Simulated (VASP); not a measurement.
# Al5Co2Ni3 (P4/mmm) in VASP: a series of runs

Al5Co2Ni3 is run at these levels: PBE; tasks: single point.

Program: VASP 6.6.1. These are calculated values, not measurements. Logs are shortened: lines on timing, memory, paths and dates and some standing lists are left out, and cuts for length are marked.

**1. The cell of the first run**

It takes space group P4/mmm (No. 123, tetragonal). Conventional cell: a = 2.956 Å, b = 2.956 Å, c = 14.781 Å, α = 90.00°, β = 90.00°, γ = 90.00°. Within 3.4 Å of Al (site symmetry 4mm) lie 8 Ni at 2.56 Å and 6 Al at 2.96 Å. Al (site symmetry 4mm) has 4 Co at 2.56 Å and 4 Ni at 2.56 Å and 6 Al at 2.96 Å within 3.4 Å. Al (site symmetry 4/mmm) has 8 Co at 2.56 Å and 6 Al at 2.96 Å within 3.4 Å. Co (site symmetry 4mm) has 8 Al at 2.56 Å and 5 Co at 2.96 Å and 1 Ni at 2.96 Å within 3.4 Å. Within 3.4 Å of Ni (site symmetry 4mm) lie 8 Al at 2.56 Å and 1 Co at 2.96 Å and 5 Ni at 2.96 Å. Within 3.4 Å of Ni (site symmetry 4/mmm) lie 8 Al at 2.56 Å and 6 Ni at 2.96 Å.

**2. Single point, PBE, collinear spin, ferrimagnetic start**

Contents of INCAR:

```
SYSTEM = Al5Co2Ni3
  PREC = Accurate
  ENCUT = 520
  EDIFF = 1E-6
  ISMEAR = 0
  SIGMA = 0.1
  LREAL = .FALSE.
  LASPH = .TRUE.
  NELM = 150
  ALGO = Fast
  ISIF = 2
  LWAVE = .FALSE.
  LCHARG = .FALSE.
  ISPIN = 2
  MAGMOM = 0 0 0 0 0 -3 3 2 -2 2
  LORBIT = 11
  LMAXMIX = 4
  GGA = PE
  NBANDS = 46
```

Contents of KPOINTS:

```
regular mesh
0
G
  6 6 2
  0 0 0
```

Contents of POSCAR:

```
Al5Co2Ni3
1.0
    2.9561847100      0.0000000000      0.0000000000
    0.0000000000      2.9561847100      0.0000000000
    0.0000000000      0.0000000000     14.7809235300
Al Co Ni
5 2 3
Direct
    0.5000000000      0.5000000000      0.9000000000
    0.5000000000      0.5000000000      0.1000000000
    0.5000000000      0.5000000000      0.3000000000
    0.5000000000      0.5000000000      0.5000000000
    0.5000000000      0.5000000000      0.7000000000
    0.0000000000      0.0000000000      0.4000000000
    0.0000000000      0.0000000000      0.6000000000
    0.0000000000      0.0000000000      0.8000000000
    0.0000000000      0.0000000000      0.0000000000
    0.0000000000      0.0000000000      0.2000000000
```

Potentials or basis: VASP PAW PBE potentials, release 64 (Al, Co, Ni).

Command:

```console
> cat potpaw_PBE.64/Al/POTCAR potpaw_PBE.64/Co/POTCAR potpaw_PBE.64/Ni/POTCAR > POTCAR
> mpirun -np 1 vasp_std > vasp.out
```

OUTCAR:

```text
SYSTEM = Al5Co2Ni3
   PREC = Accurate
   ENCUT = 520
   EDIFF = 1E-6
   ISMEAR = 0
   LREAL = .FALSE.
   LASPH = .TRUE.
   NELM = 150
   ISIF = 2
   ISPIN = 2
   LORBIT = 11
   GGA = PE

 ion  position               nearest neighbor table
   1  0.500  0.500  0.900-   8 2.56   9 2.56   8 2.56   9 2.56   8 2.56   9 2.56   8 2.56   9 2.56
                             5 2.96   2 2.96
   2  0.500  0.500  0.100-   9 2.56  10 2.56   9 2.56  10 2.56   9 2.56  10 2.56   9 2.56  10 2.56
                             3 2.96   1 2.96
   3  0.500  0.500  0.300-  10 2.56  10 2.56  10 2.56  10 2.56   6 2.56   6 2.56   6 2.56   6 2.56
                             2 2.96   4 2.96
   4  0.500  0.500  0.500-   6 2.56   7 2.56   6 2.56   7 2.56   6 2.56   7 2.56   6 2.56   7 2.56
                             3 2.96   5 2.96
   5  0.500  0.500  0.700-   8 2.56   8 2.56   8 2.56   8 2.56   7 2.56   7 2.56   7 2.56   7 2.56
                             1 2.96   4 2.96
   6  0.000  0.000  0.400-   3 2.56   4 2.56   3 2.56   4 2.56   3 2.56   4 2.56   3 2.56   4 2.56
                            10 2.96   7 2.96
   7  0.000  0.000  0.600-   4 2.56   5 2.56   4 2.56   5 2.56   4 2.56   5 2.56   4 2.56   5 2.56
                             8 2.96   6 2.96
   8  0.000  0.000  0.800-   5 2.56   5 2.56   5 2.56   5 2.56   1 2.56   1 2.56   1 2.56   1 2.56
                             7 2.96   9 2.96
   9  0.000  0.000  0.000-   1 2.56   2 2.56   1 2.56   2 2.56   1 2.56   2 2.56   1 2.56   2 2.56
                             8 2.96  10 2.96
  10  0.000  0.000  0.200-   3 2.56   3 2.56   3 2.56   3 2.56   2 2.56   2 2.56   2 2.56   2 2.56
                             6 2.96   9 2.96

  LATTYP: Found a simple tetragonal cell.
 ALAT       =     2.9561847100
 C/A-ratio  =     4.9999999932

  Lattice vectors:

 A1 = (   2.9561847100,   0.0000000000,   0.0000000000)
 A2 = (   0.0000000000,   2.9561847100,   0.0000000000)
 A3 = (   0.0000000000,   0.0000000000,  14.7809235300)

Analysis of symmetry for initial positions (statically):
=====================================================================
 Subroutine PRICEL returns:
 Original cell was already a primitive cell.

 Routine SETGRP: Setting up the symmetry group for a
 simple tetragonal supercell.

 Subroutine GETGRP returns: Found 16 space group operations
 (whereof 16 operations were pure point group operations)
 out of a pool of 16 trial point group operations.

The static configuration has the point symmetry D_4h.

Analysis of symmetry for dynamics (positions and initial velocities):
=====================================================================
 Subroutine PRICEL returns:
 Original cell was already a primitive cell.
[... 187 lines left out ...]
 fundamental gap:      0.0058370383
 Fermi energy:         9.0987584862

 spin component 1

 k-point     1 :       0.0000    0.0000    0.0000
  band No.  band energies     occupation
      1      -1.4416      1.00000
      2      -0.7543      1.00000
      3      -0.6302      1.00000
      4       1.2706      1.00000
      5       1.3201      1.00000
      6       4.1904      1.00000
[... 909 lines left out ...]
     42      11.4567      0.00000
     43      11.7632      0.00000
 Fermi energy:         9.0987584862

 spin component 2

 k-point     1 :       0.0000    0.0000    0.0000
  band No.  band energies     occupation
      1      -1.4413      1.00000
      2      -0.7540      1.00000
      3      -0.6300      1.00000
      4       1.2709      1.00000
      5       1.3204      1.00000
      6       4.1907      1.00000
[... 909 lines left out ...]
     42      11.4566      0.00000
     43      11.7633      0.00000
 [bands above 43 left out]

------------------------ aborting loop because EDIFF is reached ----------------------------------------

  FORCE on cell =-STRESS in cart. coord.  units (eV):
  Direction    XX          YY          ZZ          XY          YZ          ZX
  --------------------------------------------------------------------------------------
  -------------------------------------------------------------------------------------
  Total       -8.8461495     -8.8461495     -8.8600129      0.0000000      0.0000000      0.0000000
  in kB     -109.7236268   -109.7236268   -109.8955821      0.0000000      0.0000000      0.0000000
  external PRESSURE =    -109.7809453 kB  Pullay stress =       0.0000000 kB

 VOLUME and BASIS-vectors are now :
 -----------------------------------------------------------------------------
  energy-cutoff  :      520.00
  volume of cell :      129.17
      direct lattice vectors                 reciprocal lattice vectors
     2.956184710  0.000000000  0.000000000     0.338273856  0.000000000  0.000000000
     0.000000000  2.956184710  0.000000000     0.000000000  0.338273856  0.000000000
     0.000000000  0.000000000 14.780923530     0.000000000  0.000000000  0.067654771

 POSITION                                       TOTAL-FORCE (eV/Angst)
 -----------------------------------------------------------------------------------
      1.47809      1.47809     13.30283         0.000000      0.000000      0.013485
      1.47809      1.47809      1.47809         0.000000     -0.000000     -0.013477
      1.47809      1.47809      4.43428         0.000000     -0.000000      0.419280
      1.47809      1.47809      7.39046         0.000000      0.000000     -0.000136
      1.47809      1.47809     10.34665         0.000000     -0.000000     -0.419143
      0.00000      0.00000      5.91237         0.000000      0.000000     -0.079943
      0.00000      0.00000      8.86855         0.000000      0.000000      0.079859
      0.00000      0.00000     11.82474         0.000000      0.000000     -0.048996
      0.00000      0.00000      0.00000        -0.000000      0.000000      0.000027
      0.00000      0.00000      2.95618         0.000000     -0.000000      0.049044
 -----------------------------------------------------------------------------------
    total drift:                                0.000000      0.000000     -0.000008

  FREE ENERGIE OF THE ION-ELECTRON SYSTEM (eV)
  ---------------------------------------------------
  free  energy   TOTEN  =       -55.1037941043 eV

  energy  without entropy=      -55.0736580915  energy(sigma->0) =      -55.08872610

 total charge

# of ion       s       p       d       tot
------------------------------------------
    1        0.379   0.381   0.000   0.760
    2        0.379   0.381   0.000   0.760
    3        0.382   0.382   0.000   0.764
    4        0.384   0.384   0.000   0.767
    5        0.382   0.382   0.000   0.764
    6        0.399   0.420   7.441   8.261
    7        0.399   0.420   7.441   8.261
    8        0.446   0.452   8.436   9.335
    9        0.449   0.451   8.441   9.340
   10        0.446   0.452   8.436   9.335
--------------------------------------------------
tot          4.044   4.107  40.195  48.346

 magnetization (x)

# of ion       s       p       d       tot
------------------------------------------
    1       -0.000   0.001   0.000   0.001
    2        0.000  -0.001   0.000  -0.001
    3        0.002   0.004   0.000   0.005
    4        0.000   0.000   0.000   0.000
    5       -0.002  -0.004   0.000  -0.005
    6       -0.003   0.007  -0.436  -0.432
    7        0.003  -0.007   0.436   0.431
    8       -0.000  -0.000   0.010   0.009
    9        0.000   0.000   0.000   0.000
   10        0.000   0.000  -0.010  -0.009
--------------------------------------------------
tot          0.000   0.000  -0.000  -0.000
```

OSZICAR:

```text
N       E                     dE             d eps       ncg     rms          rms(c)
DAV:   1     0.403828019312E+03    0.40383E+03   -0.25156E+04  3680   0.149E+03
DAV:   2    -0.274995902984E+02   -0.43133E+03   -0.40850E+03  3680   0.332E+02
DAV:   3    -0.597886955825E+02   -0.32289E+02   -0.29595E+02  4164   0.112E+02
[... 19 lines left out ...]
RMM:  23    -0.551037537114E+02   -0.12785E-03   -0.12024E-04  4207   0.615E-02    0.423E-02
RMM:  24    -0.551037876012E+02   -0.33890E-04   -0.42766E-05  4135   0.465E-02    0.244E-02
RMM:  25    -0.551037925850E+02   -0.49838E-05   -0.17805E-05  4233   0.200E-02    0.161E-02
RMM:  26    -0.551037937598E+02   -0.11747E-05   -0.62836E-06  3587   0.133E-02    0.733E-03
RMM:  27    -0.551037941043E+02   -0.34458E-06   -0.19404E-06  2537   0.727E-03
   1 F= -.55103794E+02 E0= -.55088726E+02  d E =-.301360E-01  mag=     0.0008
```

It took 3.9 min on 1 thread of Intel Xeon 6975P-C (Granite Rapids), shared host; peak memory 0.39 GiB.

What came out:

| Quantity | Value |
| --- | --- |
| Free energy | -55.1038 eV |
| Pressure | -11.0 GPa |
| Largest force | 0.419 eV/Å |
| Net moment | 0.00 μB per cell |
| Site moments | Al +0.00, -0.00, +0.01, -0.01 (each value once); Co -0.43, +0.43; Ni +0.01, +0.00, -0.01 μB |
| Valence electrons inside the program's atomic spheres | Al 0.76, 0.77 (each value once); Co 8.26; Ni 9.34 |

Forces on the atoms (eV/Å):
```
Al   0.000  0.000  0.013
Al   0.000  0.000 -0.013
Al   0.000  0.000  0.419
Al   0.000  0.000  0.000
Al   0.000  0.000 -0.419
Co   0.000  0.000 -0.080
Co   0.000  0.000  0.080
Ni   0.000  0.000 -0.049
Ni   0.000  0.000  0.000
Ni   0.000  0.000  0.049
```

Caveat: the cell stands under tension.

**3. Single point, PBE**

This run uses another cell than the first one, of 11.91 Å³/atom.

Contents of INCAR:

```
ALGO = Fast
EDIFF = 1E-6
ENCUT = 520
GGA = PE
ISIF = 2
ISMEAR = 0
LASPH = True
LCHARG = True
LELF = True
LREAL = False
LVHAR = True
LWAVE = False
NBANDS = 42
NELM = 80
PREC = Accurate
SIGMA = 0.1
```

Contents of KPOINTS:

```
k-points
0
Gamma
  14 14 4
```

Contents of POSCAR:

```
Al5Co2Ni3
1.0
    2.8672722369      0.0000000000      0.0000000000
    0.0000000000      2.8672722369      0.0000000000
    0.0000000000      0.0000000000     14.4845887594
Al Co Ni
5 2 3
Direct
    0.5000000000      0.5000000000      0.8989445082
    0.5000000000      0.5000000000      0.1010543721
    0.5000000000      0.5000000000      0.3030799881
    0.5000000000      0.5000000000      0.5000007486
    0.5000000000      0.5000000000      0.6969203902
    0.0000000000      0.0000000000      0.4013379736
    0.0000000000      0.0000000000      0.5986631319
    0.0000000000      0.0000000000      0.7969241712
    0.0000000000      0.0000000000      0.9999990719
    0.0000000000      0.0000000000      0.2030756443
```

Potentials or basis: VASP PAW PBE potentials, release 64 (Al, Co, Ni).

Command:

```console
> cat potpaw_PBE.64/Al/POTCAR potpaw_PBE.64/Co/POTCAR potpaw_PBE.64/Ni/POTCAR > POTCAR
> mpirun -np 1 vasp_std > vasp.out
```

OUTCAR:

```text
EDIFF = 1E-6
   ENCUT = 520
   GGA = PE
   ISIF = 2
   ISMEAR = 0
   LASPH = True
   LREAL = False
   NELM = 80
   PREC = Accurate

 ion  position               nearest neighbor table
   1  0.500  0.500  0.899-   9 2.50   9 2.50   9 2.50   9 2.50   8 2.51   8 2.51   8 2.51   8 2.51
                             5 2.93   2 2.93
   2  0.500  0.500  0.101-   9 2.50   9 2.50   9 2.50   9 2.50  10 2.51  10 2.51  10 2.51  10 2.51
                             3 2.93   1 2.93
   3  0.500  0.500  0.303-   6 2.48   6 2.48   6 2.48   6 2.48  10 2.49  10 2.49  10 2.49  10 2.49
                             4 2.85   2 2.93
   4  0.500  0.500  0.500-   7 2.48   7 2.48   7 2.48   7 2.48   6 2.48   6 2.48   6 2.48   6 2.48
                             5 2.85   3 2.85
   5  0.500  0.500  0.697-   7 2.48   7 2.48   7 2.48   7 2.48   8 2.49   8 2.49   8 2.49   8 2.49
                             4 2.85   1 2.93
   6  0.000  0.000  0.401-   3 2.48   3 2.48   3 2.48   3 2.48   4 2.48   4 2.48   4 2.48   4 2.48
                             7 2.86  10 2.87
   7  0.000  0.000  0.599-   5 2.48   5 2.48   5 2.48   5 2.48   4 2.48   4 2.48   4 2.48   4 2.48
                             6 2.86   8 2.87
   8  0.000  0.000  0.797-   5 2.49   5 2.49   5 2.49   5 2.49   1 2.51   1 2.51   1 2.51   1 2.51
                             7 2.87   9 2.94
   9  0.000  0.000  1.000-   1 2.50   1 2.50   1 2.50   1 2.50   2 2.50   2 2.50   2 2.50   2 2.50
                             8 2.94  10 2.94
  10  0.000  0.000  0.203-   3 2.49   3 2.49   3 2.49   3 2.49   2 2.51   2 2.51   2 2.51   2 2.51
                             6 2.87   9 2.94

  LATTYP: Found a simple tetragonal cell.
 ALAT       =     2.8672722369
 C/A-ratio  =     5.0516963729

  Lattice vectors:

 A1 = (   2.8672722369,   0.0000000000,   0.0000000000)
 A2 = (   0.0000000000,   2.8672722369,   0.0000000000)
 A3 = (   0.0000000000,   0.0000000000,  14.4845887594)

Analysis of symmetry for initial positions (statically):
=====================================================================
 Subroutine PRICEL returns:
 Original cell was already a primitive cell.
[... 163 lines left out ...]
   GGA     = PE    functional components
   LHFCALC =     F    Hartree Fock is set to
   AEXX    =    0.0000 exact exchange contribution
   IVDW    =     0    specifies the selected vdW correction
   LEPSILON=     F    determine dielectric tensor
   LRPA    =     F    only Hartree local field effects (RPA)
 non-spin polarized calculation
 RMM-DIIS sequential band-by-band and
 Gauss-broadening in eV      SIGMA  =   0.10
  energy-cutoff  :      520.00
  volume of cell :      119.08
 maximum number of plane-waves:      3242
 NGX is ok and might be reduce to    24
   NGX = 11   NGY = 11   NGZ = 53

 number of electron      63.0000008 magnetization

 Free energy of the ion-electron system (eV)
  ---------------------------------------------------
  ext. energy  EPLUGINS =         0.00000000
  ---------------------------------------------------
  free energy    TOTEN  =       -55.55039684 eV

  energy without entropy =      -55.52366324  energy(sigma->0) =      -55.53703004

 E-fermi :  10.1242     XC(G=0): -12.0910

 val. band max:       10.1195192109   @ k =   0.3571   0.3571   0.2500
 cond. band min:      10.1276915467   @ k =   0.5000   0.1429   0.2500
 fundamental gap:      0.0081723358
 Fermi energy:        10.1242119322

 k-point     1 :       0.0000    0.0000    0.0000
  band No.  band energies     occupation
      1      -0.9293      2.00000
      2      -0.2240      2.00000
      3      -0.1788      2.00000
      4       1.8724      2.00000
      5       1.8770      2.00000
      6       4.8428      2.00000
[... 1069 lines left out ...]
     41      15.3508      0.00000
     42      15.5475      0.00000

 [... further k-points ...]
[... 5 lines left out ...]
  --------------------------------------------------------------------------------------
  -------------------------------------------------------------------------------------
  Total        0.0262672      0.0262672     -0.0536674      0.0000000      0.0000000      0.0000000
  in kB        0.3534106      0.3534106     -0.7220659      0.0000000      0.0000000      0.0000000
  external PRESSURE =      -0.0050816 kB  Pullay stress =       0.0000000 kB

 VOLUME and BASIS-vectors are now :
 -----------------------------------------------------------------------------
  energy-cutoff  :      520.00
  volume of cell :      119.08
      direct lattice vectors                 reciprocal lattice vectors
     2.867272237  0.000000000  0.000000000     0.348763535  0.000000000  0.000000000
     0.000000000  2.867272237  0.000000000     0.000000000  0.348763535  0.000000000
     0.000000000  0.000000000 14.484588759     0.000000000  0.000000000  0.069038895

 POSITION                                       TOTAL-FORCE (eV/Angst)
 -----------------------------------------------------------------------------------
      1.43364      1.43364     13.02084        -0.000000     -0.000000      0.001339
      1.43364      1.43364      1.46373         0.000000     -0.000000     -0.001339
      1.43364      1.43364      4.38999         0.000000     -0.000000      0.007507
      1.43364      1.43364      7.24231         0.000000      0.000000     -0.000000
      1.43364      1.43364     10.09461         0.000000      0.000000     -0.007507
      0.00000      0.00000      5.81322         0.000000      0.000000     -0.001125
      0.00000      0.00000      8.67139        -0.000000      0.000000      0.001125
      0.00000      0.00000     11.54312         0.000000      0.000000     -0.000347
      0.00000      0.00000     14.48458         0.000000      0.000000     -0.000000
      0.00000      0.00000      2.94147         0.000000      0.000000      0.000347
 -----------------------------------------------------------------------------------
    total drift:                                0.000000      0.000000      0.000966

  FREE ENERGIE OF THE ION-ELECTRON SYSTEM (eV)
  ---------------------------------------------------
  free  energy   TOTEN  =       -55.5503968434 eV

  energy  without entropy=      -55.5236632362  energy(sigma->0) =      -55.53703004
```

OSZICAR:

```text
N       E                     dE             d eps       ncg     rms          rms(c)
DAV:   1     0.412756726339E+03    0.41276E+03   -0.25713E+04  9072   0.167E+03
DAV:   2    -0.297328979068E+02   -0.44249E+03   -0.42333E+03  9072   0.361E+02
[... 12 lines left out ...]
RMM:  15    -0.555504377666E+02   -0.46324E-04   -0.10503E-03 11281   0.233E-01    0.103E-01
RMM:  16    -0.555503873502E+02    0.50416E-04   -0.46780E-04 10884   0.120E-01    0.405E-02
RMM:  17    -0.555503991166E+02   -0.11766E-04   -0.15097E-04 12648   0.636E-02    0.235E-02
RMM:  18    -0.555504009693E+02   -0.18527E-05   -0.39388E-05 10323   0.400E-02    0.176E-02
RMM:  19    -0.555503962837E+02    0.46856E-05   -0.13153E-05 10454   0.283E-02    0.639E-03
RMM:  20    -0.555503968434E+02   -0.55976E-06   -0.51770E-06  7762   0.102E-02
   1 F= -.55550397E+02 E0= -.55537030E+02  d E =-.267336E-01
```

Run time: 18 min. Hardware: 1 thread of Oxide Virtual Turin-like, shared host; peak memory 0.54 GiB.

What came out:

* Free energy: -55.5504 eV
* Pressure: 0.0 GPa
* Largest force: 0.008 eV/Å
* Band gap on the k mesh: zero (an odd number of electrons rules out a gap without spin polarisation)

Forces in eV/Å, atoms in the order of the input:
```
Al   0.000  0.000  0.001
Al   0.000  0.000 -0.001
Al   0.000  0.000  0.008
Al   0.000  0.000  0.000
Al   0.000  0.000 -0.008
Co   0.000  0.000 -0.001
Co   0.000  0.000  0.001
Ni   0.000  0.000  0.000
Ni   0.000  0.000  0.000
Ni   0.000  0.000  0.000
```

Stress tensor (GPa, compression positive):
```
 0.04  0.00  0.00
 0.00  0.04  0.00
 0.00  0.00 -0.07
```

Levels at points of the mesh, in eV from the Fermi level:
```tsv
k point	band 28	band 29	band 30	band 31	band 32	band 33	band 34	band 35
(0.00, 0.00, 0.00)	-0.99	-0.80	-0.74	-0.55	0.01	1.80	1.89	5.43
(0.50, 0.00, 0.00)	-1.52	-1.23	-0.86	-0.83	-0.71	-0.60	-0.04	0.13
(0.50, 0.50, 0.00)	-0.53	-0.53	-0.23	-0.21	1.46	1.46	1.52	1.52
(0.00, 0.00, 0.50)	-1.00	-0.80	-0.74	-0.53	0.28	0.60	3.77	4.05
(0.50, 0.00, 0.50)	-1.52	-1.22	-0.88	-0.87	-0.69	-0.60	-0.05	0.13
(0.50, 0.50, 0.50)	-0.23	-0.21	0.38	0.38	0.42	0.42	1.65	1.75
```

Caveat: the run has no spin polarisation. Spin polarisation is off, so any magnetic state and its effect on volume and gap are missing.

(Part 1 of 2 ends here.)

The gap in the log of VASP goes by the Fermi energy; the results here count the filled bands.